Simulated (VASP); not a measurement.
# Sc: single point with PBE

Crystal: Sc.

```
Sc
1.0
     3.31999    0.00000    0.00000
    -1.66000    2.87520    0.00000
     0.00000    0.00000    5.29082
Sc
2
Direct
  0.33333 0.66667 0.25000
  0.66667 0.33333 0.75000
```

- Program: VASP 6.6.1
- Task: single point
- Functional: PBE
- Potentials or basis: VASP PAW PBE potentials, release 64 (Sc_sv)
- Cutoff: 500 eV
- k mesh: 12 × 12 × 7
- Occupations: fermi-dirac, width 0.15 eV
- Spin: no spin polarisation

The pressure is -0.9 GPa and the band gap on the k mesh is zero (bands 11 and 12 overlap by 1.15 eV).

Stress tensor (GPa, compression positive):
```
-0.53  0.00  0.00
 0.00 -0.53  0.00
 0.00  0.00 -1.50
```

Levels at points of the mesh, in eV from the Fermi level:
```csv
k point,band 8,band 9,band 10,band 11,band 12,band 13,band 14,band 15
"(0.00, 0.00, 0.00)",-27.91,-5.10,-1.65,0.38,1.58,1.58,1.68,1.98
"(0.50, 0.00, 0.00)",-27.95,-1.59,-1.03,-0.68,-0.31,1.18,1.39,1.73
```

Run time: 37 s on 1 thread of Intel Xeon 8481C, on a shared host, peak memory 0.19 GiB.
